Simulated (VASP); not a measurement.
# Na2S (I4/mmm) in VASP: notebook, part 2 of 2

VASP 6.6.1. Earlier steps stand in the parts before.

### 3 Single point, PBE

This run uses another cell than the first one, of 23.85 Å³/atom.

Input file INCAR:

```
SYSTEM = Na2S
PREC     = Accurate       ! precision mode
ENCUT    = 500            ! plane-wave cutoff, eV
EDIFF    = 1E-6           ! SCF threshold, eV
ISMEAR   = -1             ! smearing method
SIGMA    = 0.05           ! smearing width, eV
LREAL    = .FALSE.        ! projectors in reciprocal space
LASPH    = .TRUE.         ! aspherical terms in the spheres
NELM     = 120            ! most SCF steps
ALGO     = Normal         ! electronic algorithm
ISIF     = 2              ! what is computed and relaxed
LWAVE    = .FALSE.        ! write WAVECAR
LCHARG   = .TRUE.         ! write CHGCAR
GGA      = PE             ! functional
LELF     = .TRUE.         ! ELF
LVHAR    = .TRUE.       
NBANDS   = 17             ! bands
GGA_COMPAT= .FALSE.
```

Input file KPOINTS:

```
Automatic mesh
0
G
  6 6 6
  0 0 0
```

Input file POSCAR:

```
Na2S
1.0
    0.0000000000      3.2735000000      3.3389700000
    3.2735000000      0.0000000000      3.3389700000
    3.2735000000      3.2735000000      0.0000000000
S Na
1 2
Direct
    0.0000000000      0.0000000000      0.0000000000
    0.7500000000      0.7500000000      0.7500000000
    0.2500000000      0.2500000000      0.2500000000
```

Potentials or basis: VASP PAW PBE potentials, release 64 (S, Na_pv).

On the command line:

```console
$ cat potpaw_PBE.64/S/POTCAR potpaw_PBE.64/Na_pv/POTCAR > POTCAR
$ mpirun -np 1 vasp_std > vasp.out
```

OUTCAR:

```text
SYSTEM = Na2S
   PREC = Accurate
   ENCUT = 500
   EDIFF = 1E-6
   ISMEAR = -1
   LREAL = .FALSE.
   LASPH = .TRUE.
   NELM = 120
   ISIF = 2
   GGA = PE

 ion  position               nearest neighbor table
   1  0.000  0.000  0.000-
   2  0.750  0.750  0.750-
   3  0.250  0.250  0.250-

  LATTYP: Found a body centered tetragonal cell.
 ALAT       =     4.6294280964
 C/A-ratio  =     1.4424978336

  Lattice vectors:

 A1 = (  -3.2735000000,   0.0000000000,   3.3389700000)
 A2 = (   3.2735000000,   0.0000000000,   3.3389700000)
 A3 = (   0.0000000000,   3.2735000000,  -3.3389700000)

Analysis of symmetry for initial positions (statically):
=====================================================================
 Subroutine PRICEL returns:
 Original cell was already a primitive cell.

 Routine SETGRP: Setting up the symmetry group for a
 body centered tetragonal supercell.

 Subroutine GETGRP returns: Found 16 space group operations
 (whereof 16 operations were pure point group operations)
 out of a pool of 16 trial point group operations.

The static configuration has the point symmetry D_4h.

Analysis of symmetry for dynamics (positions and initial velocities):
=====================================================================
 Subroutine PRICEL returns:
 Original cell was already a primitive cell.

 Routine SETGRP: Setting up the symmetry group for a
 body centered tetragonal supercell.

 Subroutine GETGRP returns: Found 16 space group operations
 (whereof 16 operations were pure point group operations)
 out of a pool of 16 trial point group operations.

The dynamic configuration has the point symmetry D_4h.

 Subroutine INISYM returns: Found 16 space group operations
 (whereof 16 operations are pure point group operations),
 and found     1 'primitive' translations

----------------------------------------------------------------------------------------

                                     Primitive cell

  volume of cell :      71.5595

  direct lattice vectors                    reciprocal lattice vectors
     0.000000000  3.273500000  3.338970000    -0.152741714  0.152741714  0.149746778
     3.273500000  0.000000000  3.338970000     0.152741714 -0.152741714  0.149746778
     3.273500000  3.273500000  0.000000000     0.152741714  0.152741714 -0.149746778

  length of vectors
     4.675951551  4.675951551  4.629428096     0.262838657  0.262838657  0.262838657

  position of ions in fractional coordinates (direct lattice)
     0.000000000  0.000000000  0.000000000
     0.750000000  0.750000000  0.750000000
     0.250000000  0.250000000  0.250000000

  ion indices of the primitive-cell ions
   primitive index   ion index
                 1           1
                 2           2
                 3           3

----------------------------------------------------------------------------------------

 KPOINTS: Automatic mesh

Automatic generation of k-mesh.
 Grid dimensions read from file:
 generate k-points for:    6    6    6

 Generating k-lattice:

  Cartesian coordinates                     Fractional coordinates (reciprocal lattice)
    -0.025456952  0.025456952  0.024957796     0.166666667  0.000000000  0.000000000
     0.025456952 -0.025456952  0.024957796     0.000000000  0.166666667  0.000000000
     0.025456952  0.025456952 -0.024957796     0.000000000  0.000000000  0.166666667

  Length of vectors
     0.043806443  0.043806443  0.043806443

  Shift w.r.t. Gamma in fractional coordinates (k-lattice)
     0.000000000  0.000000000  0.000000000

 Subroutine IBZKPT returns following result:
 ===========================================

 Found     30 irreducible k-points:

 Following reciprocal coordinates:
            Coordinates               Weight
  0.000000  0.000000  0.000000      1.000000
  0.166667 -0.000000  0.000000      8.000000
  0.333333  0.000000  0.000000      8.000000
  0.500000 -0.000000  0.000000      4.000000
  0.166667  0.166667  0.000000      2.000000
  0.333333  0.166667  0.000000      8.000000
[... 16 lines left out ...]
  0.333333  0.000000  0.333333      4.000000
  0.500000 -0.000000  0.333333     16.000000
 [... further k-points ...]
   k-points           NKPTS =     30   k-points in BZ     NKDIM =     30   number of bands    NBANDS=     17
   number of dos      NEDOS =    301   number of ions     NIONS =      3
   total plane-waves  NPLWV =  46656
   dimension x,y,z NGX =    36 NGY =   36 NGZ =   36
   dimension x,y,z NGXF=    72 NGYF=   72 NGZF=   72
   ions per type =               1   2
   NGX,Y,Z   is equivalent  to a cutoff of  12.80, 12.80, 12.93 a.u.
   NGXF,Y,Z  is equivalent  to a cutoff of  25.60, 25.60, 25.86 a.u.
 SYSTEM =  Na2S
   PREC   = accura    normal or accurate (medium, high low for compatibility)
   ISTART =      0    job   : 0-new  1-cont  2-samecut
   ICHARG =      2    charge: 1-file 2-atom 10-const
   ISPIN  =      1    spin polarized calculation?
   LNONCOLLINEAR =      F non collinear calculations
   LSORBIT =      F    spin-orbit coupling
   LASPH  =      T    aspherical Exc in radial PAW
   ENCUT  =  500.0 eV  36.75 Ry    6.06 a.u.   8.53  8.53  8.44*2*pi/ulx,y,z
   NELM   =    120;   NELMIN=  2; NELMDL= -5     # of ELM steps
   EDIFF  = 0.1E-05   stopping-criterion for ELM
   LREAL  =      F    real-space projection
   EDIFFG = 0.1E-04   stopping-criterion for IOM
   NSW    =      0    number of steps for IOM
   IBRION =     -1    ionic relax: 0-MD 1-quasi-New 2-CG
   NFREE  =      0    steps in history (QN), initial steepest desc. (CG)
   ISIF   =      2    stress and relaxation
   ISYM   =      2    0-nonsym 1-usesym 2-fastsym
   POTIM  = 0.5000    time-step for ionic-motion
   TEBEG  =    0.0;   TEEND  =   0.0 temperature during run
   PSTRESS=    0.0 pullay stress
   NELECT =      20.0000    total number of electrons
   NUPDOWN=      -1.0000    fix difference up-down
   EMIN   =  10.00;   EMAX   =-10.00  energy-range for DOS
   EFERMI =   0.00;   METHOD = LEGACY
   ISMEAR =    -1;   SIGMA  =   0.05  broadening in eV -4-tet -1-fermi 0-gaus
   EFERMI_NEDOS =   21; number of points for ismear=-14 and -15
   IALGO  =     38    algorithm
   IMIX   =      4    mixing-type and parameters
     AMIX     =   0.40;   BMIX     =  1.00
     AMIX_MAG =   1.60;   BMIX_MAG =  1.00
  volume/ion in A,a.u.               =      23.85       160.97
  Fermi-wavevector in a.u.,A,eV,Ry     =   1.070358  2.022683 15.587738  1.145666
  Thomas-Fermi vector in A             =   2.206066
   LORBIT       =      0    0 simple, 1 ext, 2 COOP (PROOUT), +10 PAW based schemes
   GGA     = PE    functional components
   LHFCALC =     F    Hartree Fock is set to
   AEXX    =    0.0000 exact exchange contribution
   IVDW    =     0    specifies the selected vdW correction
   LEPSILON=     F    determine dielectric tensor
   LRPA    =     F    only Hartree local field effects (RPA)
 non-spin polarized calculation
  energy-cutoff  :      500.00
  volume of cell :       71.56
 maximum number of plane-waves:      1849
 NGX is ok and might be reduce to    36
   NGX = 17   NGY = 17   NGZ = 17

 number of electron      19.9999999 magnetization

 Free energy of the ion-electron system (eV)
  ---------------------------------------------------
  ext. energy  EPLUGINS =         0.00000000
  ---------------------------------------------------
  free energy    TOTEN  =        -9.97333819 eV

  energy without entropy =       -9.97333819  energy(sigma->0) =       -9.97333819

 E-fermi :   1.2713     XC(G=0):  -7.7389

 val. band max:        0.1070919879   @ k =   0.0000   0.0000   0.0000
 cond. band min:       2.5056249958   @ k =   0.0000   0.0000   0.0000
 fundamental gap:      2.3985330079
 Fermi energy:         1.2713198927

 k-point     1 :       0.0000    0.0000    0.0000
  band No.  band energies     occupation
      1     -22.2035      2.00000
      2     -22.2035      2.00000
      3     -22.1882      2.00000
      4     -22.1492      2.00000
      5     -22.1492      2.00000
      6     -22.1469      2.00000
[... 9 lines left out ...]
     16       9.5206      0.00000
     17      10.9533      0.00000

 k-point     2 :       0.1667   -0.0000    0.0000
  band No.  band energies     occupation
      1     -22.2007      2.00000
      2     -22.2000      2.00000
      3     -22.1859      2.00000
      4     -22.1541      2.00000
      5     -22.1530      2.00000
      6     -22.1502      2.00000
[... 9 lines left out ...]
     16       9.0074      0.00000
     17      10.5578      0.00000
[... 421 lines left out ...]
 k-point    24 :       0.5000   -0.0000    0.3333
  band No.  band energies     occupation
      1     -22.2199      2.00000
      2     -22.2095      2.00000
      3     -22.1950      2.00000
      4     -22.1471      2.00000
      5     -22.1437      2.00000
      6     -22.1423      2.00000
[... 9 lines left out ...]
     16      11.6563      0.00000
     17      11.9692      0.00000

 [... further k-points ...]
[... 5 lines left out ...]
  --------------------------------------------------------------------------------------
  -------------------------------------------------------------------------------------
  Total       -0.0122177     -0.0122177     -0.3559362      0.0000000      0.0000000     -0.0000000
  in kB       -0.2735465     -0.2735465     -7.9692148      0.0000000      0.0000000     -0.0000000
  external PRESSURE =      -2.8387693 kB  Pullay stress =       0.0000000 kB

 VOLUME and BASIS-vectors are now :
 -----------------------------------------------------------------------------
  energy-cutoff  :      500.00
  volume of cell :       71.56
      direct lattice vectors                 reciprocal lattice vectors
     0.000000000  3.273500000  3.338970000    -0.152741714  0.152741714  0.149746778
     3.273500000  0.000000000  3.338970000     0.152741714 -0.152741714  0.149746778
     3.273500000  3.273500000  0.000000000     0.152741714  0.152741714 -0.149746778

 POSITION                                       TOTAL-FORCE (eV/Angst)
 -----------------------------------------------------------------------------------
      0.00000      0.00000      0.00000        -0.000000      0.000000      0.000000
      4.91025      4.91025      5.00846        -0.000000     -0.000000     -0.000000
      1.63675      1.63675      1.66949         0.000000      0.000000      0.000000
 -----------------------------------------------------------------------------------
    total drift:                                0.000000      0.000000      0.000000

  FREE ENERGIE OF THE ION-ELECTRON SYSTEM (eV)
  ---------------------------------------------------
  free  energy   TOTEN  =        -9.9733381871 eV

  energy  without entropy=       -9.9733381871  energy(sigma->0) =       -9.97333819
```

Wall time 20 s (1 thread of Intel Xeon 6975P-C (Granite Rapids), shared host); peak memory 0.2 GiB.

What came out:

- Free energy: -9.9733 eV
- Pressure: -0.3 GPa
- Band gap on the k mesh: 2.40 eV

Levels at points of the mesh, in eV from the valence-band top:
```tsv
k point	band 7	band 8	band 9	band 10	band 11	band 12	band 13	band 14
(0.00, 0.00, 0.00)	-10.12	-0.04	0.00	0.00	2.40	7.65	7.65	7.66
(0.50, 0.00, 0.00)	-9.89	-1.62	-0.17	-0.11	4.68	6.35	7.02	7.16
(0.50, 0.50, 0.00)	-9.83	-1.49	-0.42	-0.42	3.83	6.00	8.13	9.67
(0.50, 0.00, 0.50)	-9.82	-1.43	-0.48	-0.48	3.82	5.88	8.33	9.44
```
